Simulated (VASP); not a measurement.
# BaZrO3 (Pm-3m) in VASP: single point with PBE0

Aim: the single point of BaZrO3 with PBE0.

Program: VASP 6.6.1. These are calculated values, not measurements. Logs are shortened: lines on timing, memory, paths and dates and some standing lists are left out, and cuts for length are marked.

**1. The cell of the first run**

Symmetry: Pm-3m, No. 221, cubic system. The conventional cell has a = 4.205 Å, b = 4.205 Å, c = 4.205 Å, α = 90.00°, β = 90.00°, γ = 90.00°. Within 3.9 Å of Ba (site symmetry m-3m) lie 12 O at 2.97 Å and 8 Zr at 3.64 Å. Within 2.8 Å of Zr (site symmetry m-3m) lie 6 O at 2.10 Å. O (site symmetry 4/mmm) has 2 Zr at 2.10 Å within 2.8 Å.

**2. Single point, PBE0**

The input, POSCAR:

```
BaZrO3
1.0
    4.2053549142      0.0000000000      0.0000000000
    0.0000000000      4.2053549142      0.0000000000
    0.0000000000      0.0000000000      4.2053549142
Ba Zr O
1 1 3
Direct
    0.0000000000      0.0000000000      0.0000000000
    0.5000000000      0.5000000000      0.5000000000
    0.5000000000      0.5000000000      0.0000000000
    0.5000000000      0.0000000000      0.5000000000
    0.0000000000      0.5000000000      0.5000000000
```

The input, INCAR.step1:

```
PREC = Accurate ; ENCUT = 520
EDIFF = 1E-5 ; ISMEAR = 0
SIGMA = 0.01 ; LREAL = F
LASPH = T ; NELM = 60
ALGO = Normal ; ISIF = 2
LWAVE = T ; LCHARG = F
GGA = PE ; NBANDS = 28
```

The input, INCAR.step2:

```
PREC = Accurate ; ENCUT = 520
EDIFF = 1E-6 ; ISMEAR = 0
SIGMA = 0.01 ; LREAL = F
LASPH = T ; NELM = 60
ALGO = Normal ; ISIF = 2
LWAVE = F ; LCHARG = F
GGA = PE ; LHFCALC = T
AEXX = 0.25 ; PRECFOCK = Fast
ISTART = 1 ; NBANDS = 28
```

The input, KPOINTS:

```
regular mesh
0
Gamma
  4 4 4
```

Potentials or basis: VASP PAW PBE potentials, release 64 (Ba_sv, Zr_sv, O).

Launch:

```
> cat potpaw_PBE.64/Ba_sv/POTCAR potpaw_PBE.64/Zr_sv/POTCAR potpaw_PBE.64/O/POTCAR > POTCAR
> cp INCAR.step1 INCAR
> mpirun -np 1 vasp_std > vasp.out
> cp INCAR.step2 INCAR
> mpirun -np 1 vasp_std > vasp.out
```

OUTCAR:

```text
PREC = Accurate
   ENCUT = 520
   EDIFF = 1E-6
   ISMEAR = 0
   LREAL = F
   LASPH = T
   NELM = 60
   ISIF = 2
   GGA = PE
   LHFCALC = T
   AEXX = 0.25
   PRECFOCK = Fast
   ISTART = 1

 ion  position               nearest neighbor table
   1  0.000  0.000  0.000-   3 2.97   4 2.97   5 2.97   4 2.97   5 2.97   3 2.97   5 2.97   5 2.97
                             3 2.97   4 2.97   4 2.97   3 2.97   2 3.64   2 3.64   2 3.64   2 3.64
   2  0.500  0.500  0.500-   3 2.10   4 2.10   5 2.10   3 2.10   4 2.10   5 2.10   1 3.64   1 3.64
                             1 3.64   1 3.64   1 3.64   1 3.64   1 3.64   1 3.64
   3  0.500  0.500  0.000-   2 2.10   2 2.10   1 2.97   1 2.97   1 2.97   1 2.97
   4  0.500  0.000  0.500-   2 2.10   2 2.10   1 2.97   1 2.97   1 2.97   1 2.97
   5  0.000  0.500  0.500-   2 2.10   2 2.10   1 2.97   1 2.97   1 2.97   1 2.97

  LATTYP: Found a simple cubic cell.
 ALAT       =     4.2053549142

  Lattice vectors:

 A1 = (   4.2053549142,   0.0000000000,   0.0000000000)
 A2 = (   0.0000000000,   4.2053549142,   0.0000000000)
 A3 = (   0.0000000000,   0.0000000000,   4.2053549142)

Analysis of symmetry for initial positions (statically):
=====================================================================
 Subroutine PRICEL returns:
 Original cell was already a primitive cell.

 Routine SETGRP: Setting up the symmetry group for a
 simple cubic supercell.

 Subroutine GETGRP returns: Found 48 space group operations
 (whereof 48 operations were pure point group operations)
 out of a pool of 48 trial point group operations.

The static configuration has the point symmetry O_h .

Analysis of symmetry for dynamics (positions and initial velocities):
=====================================================================
 Subroutine PRICEL returns:
 Original cell was already a primitive cell.

 Routine SETGRP: Setting up the symmetry group for a
 simple cubic supercell.

 Subroutine GETGRP returns: Found 48 space group operations
 (whereof 48 operations were pure point group operations)
 out of a pool of 48 trial point group operations.

The dynamic configuration has the point symmetry O_h .

 Subroutine INISYM returns: Found 48 space group operations
 (whereof 48 operations are pure point group operations),
 and found     1 'primitive' translations

----------------------------------------------------------------------------------------

                                     Primitive cell

  volume of cell :      74.3717

  direct lattice vectors                    reciprocal lattice vectors
     4.205354914  0.000000000  0.000000000     0.237792058  0.000000000  0.000000000
     0.000000000  4.205354914  0.000000000     0.000000000  0.237792058  0.000000000
     0.000000000  0.000000000  4.205354914     0.000000000  0.000000000  0.237792058

  length of vectors
     4.205354914  4.205354914  4.205354914     0.237792058  0.237792058  0.237792058

  position of ions in fractional coordinates (direct lattice)
     0.000000000  0.000000000  0.000000000
     0.500000000  0.500000000  0.500000000
     0.500000000  0.500000000  0.000000000
     0.500000000  0.000000000  0.500000000
     0.000000000  0.500000000  0.500000000

  ion indices of the primitive-cell ions
   primitive index   ion index
                 1           1
                 2           2
                 3           3
                 4           4
                 5           5

----------------------------------------------------------------------------------------

 KPOINTS: regular mesh

Automatic generation of k-mesh.
 Grid dimensions read from file:
 generate k-points for:    4    4    4

 Generating k-lattice:

  Cartesian coordinates                     Fractional coordinates (reciprocal lattice)
     0.059448015  0.000000000  0.000000000     0.250000000  0.000000000  0.000000000
     0.000000000  0.059448015  0.000000000     0.000000000  0.250000000  0.000000000
     0.000000000  0.000000000  0.059448015     0.000000000  0.000000000  0.250000000

  Length of vectors
     0.059448015  0.059448015  0.059448015

  Shift w.r.t. Gamma in fractional coordinates (k-lattice)
     0.000000000  0.000000000  0.000000000

 Subroutine IBZKPT returns following result:
 ===========================================

 Found     10 irreducible k-points:

 Following reciprocal coordinates:
            Coordinates               Weight
  0.000000  0.000000  0.000000      1.000000
  0.250000  0.000000  0.000000      6.000000
  0.500000  0.000000  0.000000      3.000000
  0.250000  0.250000  0.000000     12.000000
  0.500000  0.250000  0.000000     12.000000
  0.500000  0.500000  0.000000      3.000000
  0.250000  0.250000  0.250000      8.000000
  0.500000  0.250000  0.250000     12.000000
  0.500000  0.500000  0.250000      6.000000
  0.500000  0.500000  0.500000      1.000000
   k-points           NKPTS =     10   k-points in BZ     NKDIM =     64   number of bands    NBANDS=     28
   number of dos      NEDOS =    301   number of ions     NIONS =      5
   total plane-waves  NPLWV =  32768
   dimension x,y,z NGX =    32 NGY =   32 NGZ =   32
   dimension x,y,z NGXF=    64 NGYF=   64 NGZF=   64
   ions per type =               1   1   3
   NGX,Y,Z   is equivalent  to a cutoff of  12.65, 12.65, 12.65 a.u.
   NGXF,Y,Z  is equivalent  to a cutoff of  25.30, 25.30, 25.30 a.u.
 SYSTEM =  unknown system
   PREC   = accura    normal or accurate (medium, high low for compatibility)
   ISTART =      1    job   : 0-new  1-cont  2-samecut
   ICHARG =      0    charge: 1-file 2-atom 10-const
   ISPIN  =      1    spin polarized calculation?
   LNONCOLLINEAR =      F non collinear calculations
   LSORBIT =      F    spin-orbit coupling
   LASPH  =      T    aspherical Exc in radial PAW
   ENCUT  =  520.0 eV  38.22 Ry    6.18 a.u.   7.82  7.82  7.82*2*pi/ulx,y,z
   NELM   =     60;   NELMIN=  2; NELMDL=  0     # of ELM steps
   EDIFF  = 0.1E-05   stopping-criterion for ELM
   LREAL  =      F    real-space projection
   EDIFFG = 0.1E-04   stopping-criterion for IOM
   NSW    =      0    number of steps for IOM
   IBRION =     -1    ionic relax: 0-MD 1-quasi-New 2-CG
   NFREE  =      0    steps in history (QN), initial steepest desc. (CG)
   ISIF   =      2    stress and relaxation
   ISYM   =      3    0-nonsym 1-usesym 2-fastsym
   POTIM  = 0.5000    time-step for ionic-motion
   TEBEG  =    0.0;   TEEND  =   0.0 temperature during run
   PSTRESS=    0.0 pullay stress
   NELECT =      40.0000    total number of electrons
   NUPDOWN=      -1.0000    fix difference up-down
   EMIN   =  10.00;   EMAX   =-10.00  energy-range for DOS
   EFERMI =   0.00;   METHOD = LEGACY
   ISMEAR =     0;   SIGMA  =   0.01  broadening in eV -4-tet -1-fermi 0-gaus
   EFERMI_NEDOS =   21; number of points for ismear=-14 and -15
   IALGO  =     38    algorithm
   IMIX   =      1    mixing-type and parameters
     AMIX     =   0.40;   BMIX     =  1.00
     AMIX_MAG =   1.60;   BMIX_MAG =  1.00
  volume/ion in A,a.u.               =      14.87       100.38
  Fermi-wavevector in a.u.,A,eV,Ry     =   1.331350  2.515886 24.116221  1.772492
  Thomas-Fermi vector in A             =   2.460368
   LORBIT       =      0    0 simple, 1 ext, 2 COOP (PROOUT), +10 PAW based schemes
   GGA     = PE    functional components
   LHFCALC =     T    Hartree Fock is set to
   PRECFOCK=fast      Normal, Fast or Accurate (Low or Medium for compatibility)
   ENCUT4O =  -1.0   cutoff for four orbital integrals eV
   NKREDX  =     1    reduce k-point grid by
   NKREDY  =     1    reduce k-point grid by
   NKREDZ  =     1    reduce k-point grid by
   AEXX    =    0.2500 exact exchange contribution
   HFSCREEN=    0.0000 screening length (either q_TF or 0.3 A-1)
   HFSCREENC=   0.0000 screening length for correlation (either q_TF or 0.3 A-1)
   ENCUTFOCK=  -1.0 apply spherical cutoff to Coloumb kernel
   IVDW    =     0    specifies the selected vdW correction
   LEPSILON=     F    determine dielectric tensor
   LRPA    =     F    only Hartree local field effects (RPA)
 non-spin polarized calculation
 Gauss-broadening in eV      SIGMA  =   0.01
  energy-cutoff  :      520.00
  volume of cell :       74.37
 maximum number of plane-waves:      2016
 NGX is ok and might be reduce to    32
  NGX = 18; NGY = 18; NGZ = 18

 number of electron      39.9999994 magnetization

 Free energy of the ion-electron system (eV)
  ---------------------------------------------------
  ext. energy  EPLUGINS =         0.00000000
  ---------------------------------------------------
  free energy    TOTEN  =       -52.57287712 eV

  energy without entropy =      -52.57287712  energy(sigma->0) =      -52.57287712

 E-fermi :   2.3549     XC(G=0):  -8.4377

 val. band max:        2.2863900811   @ k =   0.5000   0.5000   0.5000
 cond. band min:       7.6957945947   @ k =   0.0000   0.0000   0.0000
 fundamental gap:      5.4094045136
 Fermi energy:         2.3548742079

 k-point     1 :       0.0000    0.0000    0.0000
  band No.  band energies     occupation
      1     -47.7127      2.00000
      2     -24.4732      2.00000
      3     -24.4732      2.00000
      4     -24.4732      2.00000
      5     -24.4336      2.00000
      6     -15.6810      2.00000
[... 20 lines left out ...]
     27      12.0536      0.00000
     28      12.0536      0.00000

 k-point     2 :       0.2500    0.0000    0.0000
  band No.  band energies     occupation
      1     -47.7109      2.00000
      2     -24.7200      2.00000
      3     -24.4682      2.00000
      4     -24.4682      2.00000
      5     -24.2999      2.00000
      6     -15.7241      2.00000
[... 20 lines left out ...]
     27      12.0559      0.00000
     28      12.5805      0.00000

 k-point     3 :       0.5000    0.0000    0.0000
  band No.  band energies     occupation
      1     -47.7090      2.00000
      2     -24.8781      2.00000
      3     -24.4632      2.00000
      4     -24.4632      2.00000
      5     -24.2466      2.00000
      6     -15.8343      2.00000
[... 182 lines left out ...]
      3     -24.7495      2.00000
      4     -24.6029      2.00000
      5     -24.3095      2.00000
      6     -14.9619      2.00000
[... 20 lines left out ...]
     27      12.8900      0.00000
     28      14.1819      0.00000

 k-point    10 :       0.5000    0.5000    0.5000
  band No.  band energies     occupation
      1     -47.7017      2.00000
      2     -24.7432      2.00000
      3     -24.7432      2.00000
      4     -24.7432      2.00000
      5     -24.2900      2.00000
      6     -14.3604      2.00000
[... 20 lines left out ...]
     27      13.9121      0.00000
     28      13.9121      0.00000

------------------------ aborting loop because EDIFF is reached ----------------------------------------

  FORCE on cell =-STRESS in cart. coord.  units (eV):
  Direction    XX          YY          ZZ          XY          YZ          ZX
  --------------------------------------------------------------------------------------
  -------------------------------------------------------------------------------------
  Total       -0.2850463     -0.2850463     -0.2850463      0.0000000     -0.0000000      0.0000000
  in kB       -6.1407028     -6.1407028     -6.1407028      0.0000000     -0.0000000      0.0000000
  external PRESSURE =      -6.1407028 kB  Pullay stress =       0.0000000 kB

 VOLUME and BASIS-vectors are now :
 -----------------------------------------------------------------------------
  energy-cutoff  :      520.00
  volume of cell :       74.37
      direct lattice vectors                 reciprocal lattice vectors
     4.205354914  0.000000000  0.000000000     0.237792058  0.000000000  0.000000000
     0.000000000  4.205354914  0.000000000     0.000000000  0.237792058  0.000000000
     0.000000000  0.000000000  4.205354914     0.000000000  0.000000000  0.237792058

 POSITION                                       TOTAL-FORCE (eV/Angst)
 -----------------------------------------------------------------------------------
      0.00000      0.00000      0.00000         0.000000      0.000000      0.000000
      2.10268      2.10268      2.10268         0.000000      0.000000      0.000000
      2.10268      2.10268      0.00000         0.000000      0.000000      0.000000
      2.10268      0.00000      2.10268         0.000000      0.000000      0.000000
      0.00000      2.10268      2.10268         0.000000      0.000000      0.000000
 -----------------------------------------------------------------------------------
    total drift:                                0.000000     -0.000000     -0.000000

  FREE ENERGIE OF THE ION-ELECTRON SYSTEM (eV)
  ---------------------------------------------------
  free  energy   TOTEN  =       -52.5728771239 eV

  energy  without entropy=      -52.5728771239  energy(sigma->0) =      -52.57287712
```

It took 18 min on 1 thread of AMD EPYC 7R13 (Zen 3), shared host; peak memory 0.18 GiB.

Results:

```yaml
Free_energy: -52.5729 eV
Pressure: -0.6 GPa
Band_gap_on_the_k_mesh: 5.41 eV (least direct gap 5.71 eV)
```

Caveat: the PAW data sets were made with another functional, which shifts forces and pressure a little; spin-orbit coupling is left out, which moves the levels of the heavy elements.
